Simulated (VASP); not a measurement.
# ZnS (F-43m) in VASP: further runs

The runs below take ZnS through relaxation of cell and atoms, with r2SCAN.

Everything below comes from runs of VASP 6.6.1. Logs are shortened: lines on timing, memory, paths and dates and some standing lists are left out, and cuts for length are marked.

## Step 1: The cell of the first run

It takes space group F-43m (No. 216, cubic). Conventional cell: a = 5.389 Å, b = 5.389 Å, c = 5.389 Å, α = 90.00°, β = 90.00°, γ = 90.00°. Zn (site symmetry -43m) has 4 S at 2.33 Å within 3.1 Å. Within 3.1 Å of S (site symmetry -43m) lie 4 Zn at 2.33 Å.

## Step 2: Relaxation of cell and atoms, r2SCAN, target pressure 7 GPa, at which the enthalpy is minimised

File POSCAR:

```
ZnS
1.0
    0.0000000000      2.6945166844      2.6945166844
    2.6945166844      0.0000000000      2.6945166844
    2.6945166844      2.6945166844      0.0000000000
Zn S
1 1
Direct
    0.7500000000      0.7500000000      0.7500000000
    0.0000000000      0.0000000000      0.0000000000
```

File INCAR.step1:

```
PREC = Accurate
ENCUT = 600
ISMEAR = 0
SIGMA = 0.01
LREAL = False
LASPH = True
NELM = 60
GGA = PE
ALGO = Normal
EDIFF = 1E-4
LWAVE = True
LCHARG = False
```

File INCAR.step2:

```
PREC = Accurate
ENCUT = 600
EDIFF = 1E-6
ISMEAR = 0
SIGMA = 0.01
LREAL = False
LASPH = True
NELM = 60
ALGO = Normal
ISIF = 3
LWAVE = False
LCHARG = False
METAGGA = R2SCAN
LMIXTAU = True
IBRION = 2
NSW = 100
EDIFFG = -0.002
PSTRESS = 70.0
ISTART = 1
```

File KPOINTS:

```
Automatic mesh
0
Gamma
  8 8 8
```

Potentials or basis: VASP PAW PBE potentials, release 64 (Zn, S).

Run with:

```sh
> cat potpaw_PBE.64/Zn/POTCAR potpaw_PBE.64/S/POTCAR > POTCAR
> cp INCAR.step1 INCAR
> mpirun -np 1 vasp_std > vasp.out
> cp INCAR.step2 INCAR
> mpirun -np 1 vasp_std > vasp.out
```

OUTCAR:

```text
PREC = Accurate
   ENCUT = 600
   EDIFF = 1E-6
   ISMEAR = 0
   LREAL = False
   LASPH = True
   NELM = 60
   ISIF = 3
   METAGGA = R2SCAN
   IBRION = 2
   NSW = 100
   EDIFFG = -0.002
   PSTRESS = 70.0
   ISTART = 1

 ion  position               nearest neighbor table
   1  0.750  0.750  0.750-   2 2.33   2 2.33   2 2.33   2 2.33
   2  0.000  0.000  0.000-   1 2.33   1 2.33   1 2.33   1 2.33

  LATTYP: Found a face centered cubic cell.
 ALAT       =     5.3890333688

  Lattice vectors:

 A1 = (   0.0000000000,   2.6945166844,   2.6945166844)
 A2 = (   2.6945166844,   0.0000000000,   2.6945166844)
 A3 = (   2.6945166844,   2.6945166844,   0.0000000000)

Analysis of symmetry for initial positions (statically):
=====================================================================
 Subroutine PRICEL returns:
 Original cell was already a primitive cell.

 Routine SETGRP: Setting up the symmetry group for a
 face centered cubic supercell.

 Subroutine GETGRP returns: Found 24 space group operations
 (whereof 24 operations were pure point group operations)
 out of a pool of 48 trial point group operations.

The static configuration has the point symmetry T_d .

Analysis of symmetry for dynamics (positions and initial velocities):
=====================================================================
 Subroutine PRICEL returns:
 Original cell was already a primitive cell.

 Routine SETGRP: Setting up the symmetry group for a
 face centered cubic supercell.

 Subroutine GETGRP returns: Found 24 space group operations
 (whereof 24 operations were pure point group operations)
 out of a pool of 48 trial point group operations.

The dynamic configuration has the point symmetry T_d .

 Subroutine INISYM returns: Found 24 space group operations
 (whereof 24 operations are pure point group operations),
 and found     1 'primitive' translations

----------------------------------------------------------------------------------------

                                     Primitive cell

  volume of cell :      39.1266

  direct lattice vectors                    reciprocal lattice vectors
     0.000000000  2.694516684  2.694516684    -0.185562035  0.185562035  0.185562035
     2.694516684  0.000000000  2.694516684     0.185562035 -0.185562035  0.185562035
     2.694516684  2.694516684  0.000000000     0.185562035  0.185562035 -0.185562035

  length of vectors
     3.810622039  3.810622039  3.810622039     0.321402873  0.321402873  0.321402873

  position of ions in fractional coordinates (direct lattice)
     0.750000000  0.750000000  0.750000000
     0.000000000  0.000000000  0.000000000

  ion indices of the primitive-cell ions
   primitive index   ion index
                 1           1
                 2           2

----------------------------------------------------------------------------------------

 KPOINTS: Automatic mesh

Automatic generation of k-mesh.
 Grid dimensions read from file:
 generate k-points for:    8    8    8

 Generating k-lattice:

  Cartesian coordinates                     Fractional coordinates (reciprocal lattice)
    -0.023195254  0.023195254  0.023195254     0.125000000  0.000000000  0.000000000
     0.023195254 -0.023195254  0.023195254     0.000000000  0.125000000  0.000000000
     0.023195254  0.023195254 -0.023195254     0.000000000  0.000000000  0.125000000

  Length of vectors
     0.040175359  0.040175359  0.040175359

  Shift w.r.t. Gamma in fractional coordinates (k-lattice)
     0.000000000  0.000000000  0.000000000

 Subroutine IBZKPT returns following result:
 ===========================================

 Found     29 irreducible k-points:

 Following reciprocal coordinates:
            Coordinates               Weight
  0.000000  0.000000  0.000000      1.000000
  0.125000  0.000000  0.000000      8.000000
  0.250000  0.000000  0.000000      8.000000
  0.375000  0.000000  0.000000      8.000000
  0.500000  0.000000  0.000000      4.000000
  0.125000  0.125000  0.000000      6.000000
[... 16 lines left out ...]
  0.500000  0.250000  0.125000     48.000000
 -0.375000  0.250000  0.125000     24.000000
 [... further k-points ...]
   k-points           NKPTS =     29   k-points in BZ     NKDIM =     29   number of bands    NBANDS=     13
   number of dos      NEDOS =    301   number of ions     NIONS =      2
   total plane-waves  NPLWV =  27000
   dimension x,y,z NGX =    30 NGY =   30 NGZ =   30
   dimension x,y,z NGXF=    60 NGYF=   60 NGZF=   60
   ions per type =               1   1
   NGX,Y,Z   is equivalent  to a cutoff of  13.09, 13.09, 13.09 a.u.
   NGXF,Y,Z  is equivalent  to a cutoff of  26.18, 26.18, 26.18 a.u.
 SYSTEM =  unknown system
   PREC   = accura    normal or accurate (medium, high low for compatibility)
   ISTART =      1    job   : 0-new  1-cont  2-samecut
   ICHARG =      0    charge: 1-file 2-atom 10-const
   ISPIN  =      1    spin polarized calculation?
   LNONCOLLINEAR =      F non collinear calculations
   LSORBIT =      F    spin-orbit coupling
   LASPH  =      T    aspherical Exc in radial PAW
   ENCUT  =  600.0 eV  44.10 Ry    6.64 a.u.   7.61  7.61  7.61*2*pi/ulx,y,z
   NELM   =     60;   NELMIN=  2; NELMDL=  0     # of ELM steps
   EDIFF  = 0.1E-05   stopping-criterion for ELM
   LREAL  =      F    real-space projection
   EDIFFG = -.2E-02   stopping-criterion for IOM
   NSW    =    100    number of steps for IOM
   IBRION =      2    ionic relax: 0-MD 1-quasi-New 2-CG
   NFREE  =      1    steps in history (QN), initial steepest desc. (CG)
   ISIF   =      3    stress and relaxation
   ISYM   =      2    0-nonsym 1-usesym 2-fastsym
   POTIM  = 0.5000    time-step for ionic-motion
   TEBEG  =    0.0;   TEEND  =   0.0 temperature during run
   PSTRESS=   70.0 pullay stress
   NELECT =      18.0000    total number of electrons
   NUPDOWN=      -1.0000    fix difference up-down
   EMIN   =  10.00;   EMAX   =-10.00  energy-range for DOS
   EFERMI =   0.00;   METHOD = LEGACY
   ISMEAR =     0;   SIGMA  =   0.01  broadening in eV -4-tet -1-fermi 0-gaus
   EFERMI_NEDOS =   21; number of points for ismear=-14 and -15
   IALGO  =     38    algorithm
   IMIX   =      4    mixing-type and parameters
     AMIX     =   0.40;   BMIX     =  1.00
     AMIX_MAG =   1.60;   BMIX_MAG =  1.00
  volume/ion in A,a.u.               =      19.56       132.02
  Fermi-wavevector in a.u.,A,eV,Ry     =   1.263790  2.388216 21.730739  1.597164
  Thomas-Fermi vector in A             =   2.397128
   LORBIT       =      0    0 simple, 1 ext, 2 COOP (PROOUT), +10 PAW based schemes
   METAGGA = R2SCAN    functional components
   LHFCALC =     F    Hartree Fock is set to
   AEXX    =    0.0000 exact exchange contribution
   IVDW    =     0    specifies the selected vdW correction
   LEPSILON=     F    determine dielectric tensor
   LRPA    =     F    only Hartree local field effects (RPA)
 conjugate gradient relaxation of ions
 non-spin polarized calculation
 Gauss-broadening in eV      SIGMA  =   0.01
  energy-cutoff  :      600.00
  volume of cell :       39.13
 maximum number of plane-waves:      1323
   NGX = 15   NGY = 15   NGZ = 15

--------------------------------------- Ionic step        1  -------------------------------------------

 number of electron      18.0000017 magnetization

 Free energy of the ion-electron system (eV)
  ---------------------------------------------------
  ext. energy  EPLUGINS =         0.00000000
  ---------------------------------------------------
  free energy    TOTEN  =       -18.86765420 eV

  energy without entropy =      -18.86765420  energy(sigma->0) =      -18.86765420

------------------------ aborting loop because EDIFF is reached ----------------------------------------

  FORCE on cell =-STRESS in cart. coord.  units (eV):
  Direction    XX          YY          ZZ          XY          YZ          ZX
  --------------------------------------------------------------------------------------
  -------------------------------------------------------------------------------------
  Total        0.0002937      0.0002937      0.0002937      0.0000000     -0.0000000      0.0000000
  in kB        0.0120273      0.0120273      0.0120273      0.0000000     -0.0000000      0.0000000
  external PRESSURE =     -69.9879727 kB  Pullay stress =      70.0000000 kB
[... 97 lines left out ...]
  energy  without entropy=      -18.8101584574  energy(sigma->0) =      -18.81015846

  enthalpy is  TOTEN    =       -17.2256726002 eV   P V=        1.5844858572

[... ionic steps 4 to 10 ...]

--------------------------------------- Ionic step       11  -------------------------------------------

 number of electron      17.9999985 magnetization

------------------------ aborting loop because EDIFF is reached ----------------------------------------
[... 71 lines left out ...]
--------------------------------------- Ionic step       13  -------------------------------------------

 number of electron      17.9999985 magnetization

 Free energy of the ion-electron system (eV)
  ---------------------------------------------------
  ext. energy  EPLUGINS =         0.00000000
  ---------------------------------------------------
  free energy    TOTEN  =       -18.81210005 eV

  energy without entropy =      -18.81210005  energy(sigma->0) =      -18.81210005

 E-fermi :   2.7346     XC(G=0): -10.7116

 val. band max:        2.6517961330   @ k =   0.0000   0.0000   0.0000
 cond. band min:       5.7241085288   @ k =   0.0000   0.0000   0.0000
 fundamental gap:      3.0723123958
 Fermi energy:         2.7346277346

 k-point     1 :       0.0000    0.0000    0.0000
  band No.  band energies     occupation
      1     -11.6605      2.00000
      2      -4.2246      2.00000
      3      -4.2246      2.00000
      4      -4.2246      2.00000
      5      -3.5657      2.00000
      6      -3.5657      2.00000
      7       2.6518      2.00000
      8       2.6518      2.00000
      9       2.6518      2.00000
     10       5.7241      0.00000
     11       9.4727      0.00000
     12       9.4729      0.00000
     13       9.4729      0.00000
[... 354 lines left out ...]
  band No.  band energies     occupation
      1     -10.3680      2.00000
      2      -4.0723      2.00000
      3      -3.9934      2.00000
      4      -3.6618      2.00000
      5      -3.5548      2.00000
      6      -3.2612      2.00000
      7      -2.8097      2.00000
      8      -0.0142      2.00000
      9       0.9373      2.00000
     10       8.2669      0.00000
     11       8.9224      0.00000
     12      11.2244      0.00000
     13      12.4587      0.00000

 [... further k-points ...]

------------------------ aborting loop because EDIFF is reached ----------------------------------------

  FORCE on cell =-STRESS in cart. coord.  units (eV):
  Direction    XX          YY          ZZ          XY          YZ          ZX
  --------------------------------------------------------------------------------------
  -------------------------------------------------------------------------------------
  Total        1.5861445      1.5861445      1.5861445      0.0000000      0.0000000     -0.0000000
  in kB       69.9869079     69.9869079     69.9869079      0.0000000      0.0000000     -0.0000000
  external PRESSURE =      -0.0130921 kB  Pullay stress =      70.0000000 kB
[... 21 lines left out ...]
  energy  without entropy=      -18.8121000542  energy(sigma->0) =      -18.81210005

  enthalpy is  TOTEN    =       -17.2256588302 eV   P V=        1.5864412240

 reached required accuracy - stopping structural energy minimisation
```

Run time: 8 min. Hardware: 1 thread of Intel Xeon Platinum 8259CL at 2.50GHz (Skylake/Cascade Lake), shared host; peak memory 0.18 GiB.

Results:

```yaml
Free_energy: -18.8121 eV
Relaxed_volume: 18.16 Å³/atom
Relaxed_cell: a = 3.717 Å, b = 3.717 Å, c = 3.717 Å, α = 60.00°, β = 60.00°, γ = 60.00°
Space_group_after_relaxing_to_0.1_Å: F-43m (No. 216)
Energy_change_on_relaxing_the_run_minimises_the_enthalpy: +27.8 meV/atom
Ionic_steps: 13
Pressure_after_relaxing: 7.0 GPa
Band_gap_on_the_k_mesh: 3.07 eV
```

Step by step:
| step | energy change (eV) | largest force (eV/Å) | pressure (GPa) | volume (Å³) |
| --- | --- | --- | --- | --- |
| 1 | 0.0000 | 0.0000 | 0.00 | 39.13 |
| 2 | 0.1679 | 0.0000 | 13.16 | 34.48 |
| 3 | 0.0575 | 0.0000 | 7.20 | 36.27 |
| 4 | 0.0544 | 0.0000 | 6.84 | 36.34 |
| 5 | 0.0544 | 0.0000 | 6.89 | 36.34 |
| 6 | 0.0546 | 0.0000 | 6.92 | 36.33 |
| 7 | 0.0546 | 0.0000 | 6.91 | 36.33 |
| 8 | 0.0546 | 0.0000 | 6.90 | 36.33 |
| 9 | 0.0547 | 0.0000 | 6.90 | 36.33 |
| 10 | 0.0547 | 0.0000 | 6.91 | 36.33 |
| 11 | 0.0549 | 0.0000 | 6.93 | 36.33 |
| 12 | 0.0551 | 0.0000 | 6.95 | 36.32 |
| 13 | 0.0556 | 0.0000 | 7.00 | 36.31 |

Final structure:
```yaml
crystal:
  lattice:
    - [0.00000, 2.62826, 2.62826]
    - [2.62826, 0.00000, 2.62826]
    - [2.62826, 2.62826, 0.00000]
  atoms:
    - { symbol: Zn, position: [0.75000, 0.75000, 0.75000] }
    - { symbol: S, position: [0.00000, 0.00000, 0.00000] }
```

Caveat: the cell is relaxed towards a set pressure, so the run minimises the enthalpy, not the energy; the PAW data sets were made with another functional, which shifts forces and pressure a little. A k mesh can miss the band edges.

## Step 3: Relaxation of cell and atoms, r2SCAN, target pressure 10 GPa, at which the enthalpy is minimised

POSCAR is that of step 2.

File INCAR.step1:

```
PREC = Accurate
ENCUT = 600
ISMEAR = 0
SIGMA = 0.01
LREAL = F
LASPH = T
NELM = 100
GGA = PE
ALGO = Normal
EDIFF = 1E-4
LWAVE = T
LCHARG = F
```

File INCAR.step2:

```
PREC = Accurate
ENCUT = 600
EDIFF = 1E-6
ISMEAR = 0
SIGMA = 0.01
LREAL = F
LASPH = T
NELM = 100
ALGO = Normal
ISIF = 3
LWAVE = F
LCHARG = F
METAGGA = R2SCAN
LMIXTAU = T
IBRION = 2
NSW = 100
EDIFFG = -0.002
PSTRESS = 100.0
ISTART = 1
```

KPOINTS is that of step 2.

Potentials or basis: VASP PAW PBE potentials, release 64 (Zn, S).

Run with:

```sh
> cat potpaw_PBE.64/Zn/POTCAR potpaw_PBE.64/S/POTCAR > POTCAR
> cp INCAR.step1 INCAR
> mpirun -np 1 vasp_std > vasp.out
> cp INCAR.step2 INCAR
> mpirun -np 1 vasp_std > vasp.out
```

Wall time 4.3 min (1 thread of Intel Xeon Platinum 8259CL at 2.50GHz (Skylake/Cascade Lake), shared host); peak memory 0.18 GiB.

It converged, with:

```yaml
Free_energy: -18.7625 eV
Relaxed_volume: 17.68 Å³/atom
Relaxed_cell: a = 3.684 Å, b = 3.684 Å, c = 3.684 Å, α = 60.00°, β = 60.00°, γ = 60.00°
Space_group_after_relaxing_to_0.1_Å: F-43m (No. 216)
Energy_change_on_relaxing_the_run_minimises_the_enthalpy: +52.6 meV/atom
Ionic_steps: 3
Pressure_after_relaxing: 10.0 GPa
Band_gap_on_the_k_mesh: 3.20 eV
```

The path:
```
step  energy change (eV)  largest force (eV/Å)  pressure (GPa)  volume (Å³)
   1              0.0000                0.0000            0.00        39.13
   2              0.3672                0.0000           21.43        32.61
   3              0.1051                0.0000           10.00        35.36
```

Final structure:
```yaml
crystal:
  lattice:
    - [0.00000, 2.60513, 2.60513]
    - [2.60513, 0.00000, 2.60513]
    - [2.60513, 2.60513, 0.00000]
  atoms:
    - { symbol: Zn, position: [0.75000, 0.75000, 0.75000] }
    - { symbol: S, position: [0.00000, 0.00000, 0.00000] }
```

Levels at points of the mesh, in eV from the valence-band top:
```tsv
k point	band 7	band 8	band 9	band 10	band 11	band 12
(0.00, 0.00, 0.00)	0.00	0.00	0.00	3.20	6.79	6.79
(0.50, 0.00, 0.00)	-6.03	-1.06	-1.06	4.03	7.29	7.29
(0.50, 0.50, 0.00)	-5.07	-2.72	-2.72	3.46	4.41	12.68
```

Caveat: the cell is relaxed towards a set pressure, so the run minimises the enthalpy, not the energy; the PAW data sets were made with another functional, which shifts forces and pressure a little. A k mesh can miss the band edges.

## Step 4: Relaxation of cell and atoms, r2SCAN, target pressure 15 GPa, at which the enthalpy is minimised

POSCAR is that of step 3.

File INCAR.step1:

```
PREC = Accurate
ENCUT = 600
ISMEAR = 0
SIGMA = 0.01
LREAL = False
LASPH = True
NELM = 80
GGA = PE
ALGO = Normal
EDIFF = 1E-4
LWAVE = True
LCHARG = False
```

File INCAR.step2:

```
PREC = Accurate
ENCUT = 600
EDIFF = 1E-7
ISMEAR = 0
SIGMA = 0.01
LREAL = False
LASPH = True
NELM = 80
ALGO = Normal
ISIF = 3
LWAVE = False
LCHARG = False
METAGGA = R2SCAN
LMIXTAU = True
IBRION = 2
NSW = 100
EDIFFG = -0.002
PSTRESS = 150.0
ISTART = 1
```

File KPOINTS:

```
regular mesh
0
Gamma
  8 8 8
```

Run with:

```sh
> cat potpaw_PBE.64/Zn/POTCAR potpaw_PBE.64/S/POTCAR > POTCAR
> cp INCAR.step1 INCAR
> mpirun -np 1 vasp_std > vasp.out
> cp INCAR.step2 INCAR
> mpirun -np 1 vasp_std > vasp.out
```

Wall time 8 min (1 thread of Intel Xeon Platinum 8259CL at 2.50GHz (Skylake/Cascade Lake), shared host); peak memory 0.19 GiB.

Results (log left out):

```
Free energy                                                : -18.6602 eV
Relaxed volume                                             : 17.02 Å³/atom
Relaxed cell                                               : a = 3.637 Å, b = 3.637 Å, c = 3.637 Å, α = 60.00°, β = 60.00°, γ = 60.00°
Space group after relaxing (to 0.1 Å)                      : F-43m (No. 216)
Energy change on relaxing (the run minimises the enthalpy) : +103.7 meV/atom
Ionic steps                                                : 8
Pressure after relaxing                                    : 15.0 GPa
Band gap on the k mesh                                     : 3.36 eV (least direct gap 3.39 eV)
```

Step by step:
| step | energy change (eV) | largest force (eV/Å) | pressure (GPa) | volume (Å³) |
| --- | --- | --- | --- | --- |
| 1 | 0.0000 | 0.0000 | 0.00 | 39.13 |
| 2 | 0.9256 | 0.0000 | 40.28 | 29.64 |
| 3 | 0.1992 | 0.0000 | 14.59 | 34.12 |
| 4 | 0.2080 | 0.0000 | 15.25 | 34.02 |
| 5 | 0.1971 | 0.0000 | 14.19 | 34.14 |
| 6 | 0.2058 | 0.0000 | 14.91 | 34.05 |
| 7 | 0.2064 | 0.0000 | 14.94 | 34.04 |
| 8 | 0.2074 | 0.0000 | 14.99 | 34.03 |

Final structure:
```cif
data_structure
_symmetry_space_group_name_H-M 'P 1'
_symmetry_Int_Tables_number 1
_cell_length_a 3.6374
_cell_length_b 3.6374
_cell_length_c 3.6374
_cell_angle_alpha 60.000
_cell_angle_beta 60.000
_cell_angle_gamma 60.000
_cell_volume 34.03
loop_
_atom_site_label
_atom_site_type_symbol
_atom_site_fract_x
_atom_site_fract_y
_atom_site_fract_z
_atom_site_occupancy
Zn1 Zn 0.75000 0.75000 0.75000 1
S1 S 0.00000 0.00000 0.00000 1
```

Levels at points of the mesh, in eV from the valence-band top:
```tsv
k point	band 6	band 7	band 8	band 9	band 10	band 11	band 12	band 13
(0.00, 0.00, 0.00)	-6.48	0.00	0.00	0.00	3.39	6.73	6.73	6.73
(0.50, 0.00, 0.00)	-6.44	-6.18	-1.13	-1.13	4.09	7.24	7.24	9.95
(0.50, 0.50, 0.00)	-6.21	-5.25	-2.89	-2.89	3.36	4.37	13.02	13.86
```

Caveat: the cell is relaxed towards a set pressure, so the run minimises the enthalpy, not the energy; the PAW data sets were made with another functional, which shifts forces and pressure a little.

## Step 5: Summary

```csv
cell,gap on the mesh (eV),pressure (GPa)
relaxed to 7 GPa,3.07,7.0
relaxed to 10 GPa,3.20,10.0
relaxed to 15 GPa,3.36,15.0
```

Alike in all rows: task relaxation of cell and atoms; level r2SCAN; potentials or basis VASP PAW PBE potentials, release 64 (Zn, S); no spin polarisation; k mesh 8 × 8 × 8; cutoff (eV) 600; smearing gaussian 0.01 eV.

Caveats: the cell is relaxed towards a set pressure, so the run minimises the enthalpy, not the energy; the PAW data sets were made with another functional, which shifts forces and pressure a little.

Absolute energies hang on the potentials; compare differences alone.
